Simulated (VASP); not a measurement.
# Mn2As2H in VASP: a series of runs, part 4 of 4

VASP 6.6.1.

## (7) Relaxation of cell and atoms, PBE+U

This run uses another cell than the first one, of 18.04 Å³/atom.

INCAR

```
SYSTEM = Mn2As2H
PREC = Accurate
ENCUT = 600
EDIFF = 1E-6
ISMEAR = -1
SIGMA = 0.1255
LREAL = .FALSE.
LASPH = .TRUE.
NELM = 150
ALGO = Normal
ISIF = 3
LWAVE = .FALSE.
LCHARG = .FALSE.
LMAXMIX = 4
LDAU = .TRUE.
LDAUTYPE = 2
LDAUL = -1 2 -1
LDAUU = 0 6 0
LDAUJ = 0 0 0
LDAUPRINT = 1
GGA = PE
IBRION = 2
NSW = 60
EDIFFG = -0.01
```

KPOINTS

```
Automatic mesh
0
G
  5 5 3
  0 0 0
```

POSCAR

```
Mn2As2H
1.0
    1.9915770000      3.4495100000      0.0000000000
   -1.9915770000      3.4495100000      0.0000000000
    0.0000000000      0.0000000000      6.5638170000
As Mn H
2 2 1
Direct
    0.3333000000      0.3334000000      0.2600000000
    0.6667000000      0.6666000000      0.7400000000
    0.3333000000      0.3334000000      0.6200000000
    0.6667000000      0.6666000000      0.3800000000
    0.0000000000      0.0000000000      0.0000000000
```

Potentials or basis: VASP PAW PBE potentials, release 64 (As, Mn_pv, H).

Run with:

```bash
cat potpaw_PBE.64/As/POTCAR potpaw_PBE.64/Mn_pv/POTCAR potpaw_PBE.64/H/POTCAR > POTCAR
mpirun -np 1 vasp_std > vasp.out
```

OUTCAR:

```text
SYSTEM = Mn2As2H
   PREC = Accurate
   ENCUT = 600
   EDIFF = 1E-6
   ISMEAR = -1
   LREAL = .FALSE.
   LASPH = .TRUE.
   NELM = 150
   ISIF = 3
   GGA = PE
   IBRION = 2
   NSW = 60
   EDIFFG = -0.01

 ion  position               nearest neighbor table
   1  0.333  0.333  0.260-   3 2.36   4 2.43   4 2.43   4 2.43
   2  0.667  0.667  0.740-   4 2.36   3 2.43   3 2.43   3 2.43
   3  0.333  0.333  0.620-   1 2.36   2 2.43   2 2.43   2 2.43   4 2.79   4 2.79   4 2.79
   4  0.667  0.667  0.380-   2 2.36   1 2.43   1 2.43   1 2.43   3 2.79   3 2.79   3 2.79
   5  0.000  0.000  0.000-

  LATTYP: Found a hexagonal cell.
 ALAT       =     3.9831517906
 C/A-ratio  =     1.6478952711

  Lattice vectors:

 A1 = (   1.9915770000,  -3.4495100000,   0.0000000000)
 A2 = (   1.9915770000,   3.4495100000,   0.0000000000)
 A3 = (   0.0000000000,   0.0000000000,   6.5638170000)

Analysis of symmetry for initial positions (statically):
=====================================================================
 Subroutine PRICEL returns:
 Original cell was already a primitive cell.

 Routine SETGRP: Setting up the symmetry group for a
 hexagonal supercell.

 Subroutine GETGRP returns: Found  4 space group operations
 (whereof  4 operations were pure point group operations)
 out of a pool of 24 trial point group operations.

The static configuration has the point symmetry C_2h.

Analysis of symmetry for dynamics (positions and initial velocities):
=====================================================================
 Subroutine PRICEL returns:
 Original cell was already a primitive cell.

 Routine SETGRP: Setting up the symmetry group for a
 hexagonal supercell.

 Subroutine GETGRP returns: Found  4 space group operations
 (whereof  4 operations were pure point group operations)
 out of a pool of 24 trial point group operations.

The dynamic configuration has the point symmetry C_2h.

 Subroutine INISYM returns: Found  4 space group operations
 (whereof  4 operations are pure point group operations),
 and found     1 'primitive' translations

----------------------------------------------------------------------------------------

                                     Primitive cell

  volume of cell :      90.1864

  direct lattice vectors                    reciprocal lattice vectors
     1.991577000  3.449510000  0.000000000     0.251057328  0.144948123  0.000000000
    -1.991577000  3.449510000  0.000000000    -0.251057328  0.144948123  0.000000000
     0.000000000  0.000000000  6.563817000     0.000000000  0.000000000  0.152350378

  length of vectors
     3.983151791  3.983151791  6.563817000     0.289896085  0.289896085  0.152350378

  position of ions in fractional coordinates (direct lattice)
[... 852 lines left out ...]
  FREE ENERGIE OF THE ION-ELECTRON SYSTEM (eV)
  ---------------------------------------------------
  free  energy   TOTEN  =       -12.9831832936 eV

  energy  without entropy=      -12.7143369816  energy(sigma->0) =      -12.84876014

[... ionic steps 4 to 17 ...]

--------------------------------------- Ionic step       18  -------------------------------------------

 number of electron      37.0000007 magnetization

------------------------ aborting loop because EDIFF is reached ----------------------------------------
[... 67 lines left out ...]
  FREE ENERGIE OF THE ION-ELECTRON SYSTEM (eV)
  ---------------------------------------------------
  free  energy   TOTEN  =       -13.1688153397 eV

  energy  without entropy=      -12.9166911396  energy(sigma->0) =      -13.04275324

atom =   3  type =  2  l = 2

 onsite density matrix

spin component  1

  0.4508  0.0002 -0.0003 -0.0806  0.0000
  0.0002  0.4832  0.0001 -0.0003 -0.0804
 -0.0003  0.0001  0.7760 -0.0002  0.0001
 -0.0806 -0.0003 -0.0002  0.4836  0.0002
  0.0000 -0.0804  0.0001  0.0002  0.4508

spin component  2

  0.4508  0.0002 -0.0003 -0.0806  0.0000
  0.0002  0.4832  0.0001 -0.0003 -0.0804
 -0.0003  0.0001  0.7760 -0.0002  0.0001
 -0.0806 -0.0003 -0.0002  0.4836  0.0002
  0.0000 -0.0804  0.0001  0.0002  0.4508

 occupancies and eigenvectors

  o =  0.3848  v =  0.6707 -0.3164  0.0010  0.5476 -0.3875  0.0000  0.0000  0.0000  0.0000  0.0000      0.0000  0.0000  0.0000  0.0000  0.0000  0.0000  0.0000  0.0000  0.0000  0.0000
  o =  0.3848  v =  0.0000  0.0000  0.0000  0.0000  0.0000  0.6707 -0.3164  0.0010  0.5476 -0.3875      0.0000  0.0000  0.0000  0.0000  0.0000  0.0000  0.0000  0.0000  0.0000  0.0000
  o =  0.3851  v =  0.3869  0.5489  0.0000  0.3171  0.6697  0.0000  0.0000  0.0000  0.0000  0.0000      0.0000  0.0000  0.0000  0.0000  0.0000  0.0000  0.0000  0.0000  0.0000  0.0000
  o =  0.3851  v =  0.0000  0.0000  0.0000  0.0000  0.0000  0.3869  0.5489  0.0000  0.3171  0.6697      0.0000  0.0000  0.0000  0.0000  0.0000  0.0000  0.0000  0.0000  0.0000  0.0000
  o =  0.5487  v =  0.3168 -0.6699  0.0000 -0.3866  0.5490  0.0000  0.0000  0.0000  0.0000  0.0000      0.0000  0.0000  0.0000  0.0000  0.0000  0.0000  0.0000  0.0000  0.0000  0.0000
  o =  0.5487  v =  0.0000  0.0000  0.0000  0.0000  0.0000  0.3168 -0.6699  0.0000 -0.3866  0.5490      0.0000  0.0000  0.0000  0.0000  0.0000  0.0000  0.0000  0.0000  0.0000  0.0000
  o =  0.5497  v =  0.0000  0.0000  0.0000  0.0000  0.0000  0.5478  0.3872 -0.0001 -0.6709 -0.3161      0.0000  0.0000  0.0000  0.0000  0.0000  0.0000  0.0000  0.0000  0.0000  0.0000
  o =  0.5497  v =  0.5478  0.3872 -0.0001 -0.6709 -0.3161  0.0000  0.0000  0.0000  0.0000  0.0000      0.0000  0.0000  0.0000  0.0000  0.0000  0.0000  0.0000  0.0000  0.0000  0.0000
  o =  0.7760  v =  0.0000  0.0000  0.0000  0.0000  0.0000 -0.0006  0.0004  1.0000 -0.0006  0.0004      0.0000  0.0000  0.0000  0.0000  0.0000  0.0000  0.0000  0.0000  0.0000  0.0000
  o =  0.7760  v = -0.0006  0.0004  1.0000 -0.0006  0.0004  0.0000  0.0000  0.0000  0.0000  0.0000      0.0000  0.0000  0.0000  0.0000  0.0000  0.0000  0.0000  0.0000  0.0000  0.0000

atom =   4  type =  2  l = 2

 onsite density matrix

spin component  1

  0.4508  0.0002 -0.0003 -0.0806  0.0000
  0.0002  0.4832  0.0001 -0.0003 -0.0804
 -0.0003  0.0001  0.7760 -0.0002  0.0001
 -0.0806 -0.0003 -0.0002  0.4836  0.0002
  0.0000 -0.0804  0.0001  0.0002  0.4508

spin component  2

  0.4508  0.0002 -0.0003 -0.0806  0.0000
  0.0002  0.4832  0.0001 -0.0003 -0.0804
 -0.0003  0.0001  0.7760 -0.0002  0.0001
 -0.0806 -0.0003 -0.0002  0.4836  0.0002
  0.0000 -0.0804  0.0001  0.0002  0.4508

 occupancies and eigenvectors

  o =  0.3848  v =  0.6707 -0.3164  0.0010  0.5476 -0.3875  0.0000  0.0000  0.0000  0.0000  0.0000      0.0000  0.0000  0.0000  0.0000  0.0000  0.0000  0.0000  0.0000  0.0000  0.0000
  o =  0.3848  v =  0.0000  0.0000  0.0000  0.0000  0.0000  0.6707 -0.3164  0.0010  0.5476 -0.3875      0.0000  0.0000  0.0000  0.0000  0.0000  0.0000  0.0000  0.0000  0.0000  0.0000
  o =  0.3851  v =  0.3869  0.5489  0.0000  0.3171  0.6697  0.0000  0.0000  0.0000  0.0000  0.0000      0.0000  0.0000  0.0000  0.0000  0.0000  0.0000  0.0000  0.0000  0.0000  0.0000
  o =  0.3851  v =  0.0000  0.0000  0.0000  0.0000  0.0000  0.3869  0.5489  0.0000  0.3171  0.6697      0.0000  0.0000  0.0000  0.0000  0.0000  0.0000  0.0000  0.0000  0.0000  0.0000
  o =  0.5487  v =  0.3168 -0.6699  0.0000 -0.3866  0.5490  0.0000  0.0000  0.0000  0.0000  0.0000      0.0000  0.0000  0.0000  0.0000  0.0000  0.0000  0.0000  0.0000  0.0000  0.0000
  o =  0.5487  v =  0.0000  0.0000  0.0000  0.0000  0.0000  0.3168 -0.6699  0.0000 -0.3866  0.5490      0.0000  0.0000  0.0000  0.0000  0.0000  0.0000  0.0000  0.0000  0.0000  0.0000
  o =  0.5497  v =  0.0000  0.0000  0.0000  0.0000  0.0000  0.5478  0.3872 -0.0001 -0.6709 -0.3161      0.0000  0.0000  0.0000  0.0000  0.0000  0.0000  0.0000  0.0000  0.0000  0.0000
  o =  0.5497  v =  0.5478  0.3872 -0.0001 -0.6709 -0.3161  0.0000  0.0000  0.0000  0.0000  0.0000      0.0000  0.0000  0.0000  0.0000  0.0000  0.0000  0.0000  0.0000  0.0000  0.0000
  o =  0.7760  v =  0.0000  0.0000  0.0000  0.0000  0.0000 -0.0006  0.0004  1.0000 -0.0006  0.0004      0.0000  0.0000  0.0000  0.0000  0.0000  0.0000  0.0000  0.0000  0.0000  0.0000
  o =  0.7760  v = -0.0006  0.0004  1.0000 -0.0006  0.0004  0.0000  0.0000  0.0000  0.0000  0.0000      0.0000  0.0000  0.0000  0.0000  0.0000  0.0000  0.0000  0.0000  0.0000  0.0000

--------------------------------------- Ionic step       20  -------------------------------------------

 number of electron      37.0000007 magnetization

 Free energy of the ion-electron system (eV)
  ---------------------------------------------------
  ext. energy  EPLUGINS =         0.00000000
  ---------------------------------------------------
  free energy    TOTEN  =       -13.16887764 eV

  energy without entropy =      -12.91678195  energy(sigma->0) =      -13.04282979

 E-fermi :   5.4615     XC(G=0): -10.8843

 val. band max:        5.4288875532   @ k =   0.4000   0.2000   0.0000
 cond. band min:       5.5064477153   @ k =  -0.4000   0.2000   0.0000
 fundamental gap:      0.0775601621
 Fermi energy:         5.4615322638

 k-point     1 :       0.0000    0.0000    0.0000
  band No.  band energies     occupation
      1     -42.3820      2.00000
      2     -42.3818      2.00000
      3     -42.2852      2.00000
      4     -42.2851      2.00000
      5     -41.4460      2.00000
      6     -41.3666      2.00000
[... 621 lines left out ...]
  FREE ENERGIE OF THE ION-ELECTRON SYSTEM (eV)
  ---------------------------------------------------
  free  energy   TOTEN  =       -13.1688776390 eV

  energy  without entropy=      -12.9167819481  energy(sigma->0) =      -13.04282979

 reached required accuracy - stopping structural energy minimisation
```

Run time: 53 min. Hardware: 1 thread of AMD EPYC 7R43 (Zen 3), shared host; peak memory 0.24 GiB.

Results:

- Free energy: -13.1689 eV
- Relaxed volume: 14.73 Å³/atom
- Relaxed cell: a = 3.786 Å, b = 3.785 Å, c = 5.933 Å, α = 89.95°, β = 90.00°, γ = 59.99°
- Space group after relaxing (to 0.1 Å): P-3m1 (No. 164)
- Energy gained by relaxing: 112.9 meV/atom
- Ionic steps: 20
- Pressure after relaxing: 0.1 GPa
- Largest force after relaxing: 0.010 eV/Å
- Band gap on the k mesh: zero (an odd number of electrons rules out a gap without spin polarisation)

Forces in eV/Å, atoms in the order of the input:
```
As  -0.003  0.002 -0.009
As   0.003 -0.002  0.009
Mn   0.001  0.000  0.010
Mn  -0.001  0.000 -0.010
H    0.000  0.000  0.000
```

Step by step:
| step | energy change (eV) | largest force (eV/Å) | pressure (GPa) | volume (Å³) |
| --- | --- | --- | --- | --- |
| 1 | 0.0000 | 0.2600 | -8.34 | 90.19 |
| 2 | -0.3779 | 1.2243 | 1.28 | 78.46 |
| 3 | -0.3790 | 1.1667 | 0.67 | 78.94 |
| 4 | -0.4590 | 0.2572 | 1.57 | 77.44 |
| 5 | -0.4590 | 0.2657 | 1.46 | 77.47 |
| 6 | -0.5047 | 0.0253 | -1.86 | 78.48 |
| 7 | -0.5057 | 0.0156 | -2.35 | 78.64 |
| 8 | -0.5292 | 0.4144 | -0.18 | 76.59 |
| 9 | -0.5292 | 0.4171 | -0.18 | 76.58 |
| 10 | -0.5474 | 0.2961 | 0.14 | 75.45 |
| 11 | -0.5553 | 0.1109 | 1.88 | 72.10 |
| 12 | -0.5604 | 0.1405 | 1.17 | 73.39 |
| 13 | -0.5594 | 0.0995 | -1.58 | 74.32 |
| 14 | -0.5643 | 0.0502 | -0.21 | 73.81 |
| 15 | -0.5643 | 0.0463 | -0.21 | 73.80 |
| 16 | -0.5641 | 0.0430 | 0.11 | 73.70 |
| 17 | -0.5643 | 0.0510 | -0.15 | 73.79 |
| 18 | -0.5646 | 0.0368 | 0.02 | 73.65 |
| 19 | -0.5646 | 0.0224 | -0.04 | 73.70 |
| 20 | -0.5647 | 0.0099 | 0.05 | 73.63 |

Final structure:
```xyz
5
Lattice="1.8930 3.2788 0.0000 -1.8922 3.2783 0.0015 -0.0025 0.0015 5.9333" Properties=species:S:1:pos:R:3 pbc="T T T"
As   -0.0013    2.1866    1.3665
As   -0.0004    4.3720    4.5683
Mn   -0.0011    2.1865    3.6981
Mn   -0.0006    4.3721    2.2367
H     0.0000    0.0000    0.0000
```

Levels at points of the mesh, in eV from the Fermi level:
| k point | band 16 | band 17 | band 18 | band 19 | band 20 | band 21 |
| --- | --- | --- | --- | --- | --- | --- |
| (0.00, 0.00, 0.00) | -0.64 | -0.64 | 0.99 | 1.02 | 1.02 | 2.88 |

Eigenvalues of the final occupation matrices:
```csv
site,spin,trace,eigenvalues
site 3 d,1,2.64,0.38 0.39 0.55 0.55 0.78
site 3 d,2,2.64,0.38 0.39 0.55 0.55 0.78
site 4 d,1,2.64,0.38 0.39 0.55 0.55 0.78
site 4 d,2,2.64,0.38 0.39 0.55 0.55 0.78
```

Caveat: the k points lie up to 0.38 Å⁻¹ apart in the final cell, too coarse for converged energies and pressures of a metal; the volume moved by over 15 % at a fixed basis, so the end points are rough; the run has no spin polarisation; U without spin polarisation on a metal has little footing; the U is typed as a test and isn't derived for this compound.

## (8) Overview

| task | level | U | cell | cutoff (eV) | gap on the mesh (eV) | pressure (GPa) | relaxed volume (Å³/atom) | largest force (eV/Å) |
| --- | --- | --- | --- | --- | --- | --- | --- | --- |
| single point | PBE | - | a = 3.388, b = 3.388, c = 6.991 Å, angles 90.0, 90.0, 60.0°, 5 atoms, atomic positions A | 520 | none | 0.2 | - | 0.04 |
| relaxation of cell and atoms | PBE | - | relaxed from a = 3.983, b = 3.983, c = 6.564 Å, angles 90.0, 90.0, 60.0°, 5 atoms, atomic positions B | 600 | none | 0.0 | 13.89 | - |
| relaxation of cell and atoms | PBE+U | Mn d U = 6.0 eV | relaxed from a = 3.983, b = 3.983, c = 6.564 Å, angles 90.0, 90.0, 60.0°, 5 atoms, atomic positions B | 600 | none | 0.1 | 14.73 | 0.01 |

Alike in all rows: potentials or basis VASP PAW PBE potentials, release 64 (As, Mn_pv, H); no spin polarisation; k mesh 5 × 5 × 3; smearing fermi-dirac 0.1255 eV.

Caveats: all runs use coarse meshes; the run has no spin polarisation; the volume moved by over 15 % at a fixed basis, so the end points are rough (at least some runs); U without spin polarisation on a metal has little footing (at least some runs); the U is typed as a test and isn't derived for this compound (at least some runs).

Total energies depend on the potentials used, so only differences within one code and one set of settings carry meaning.
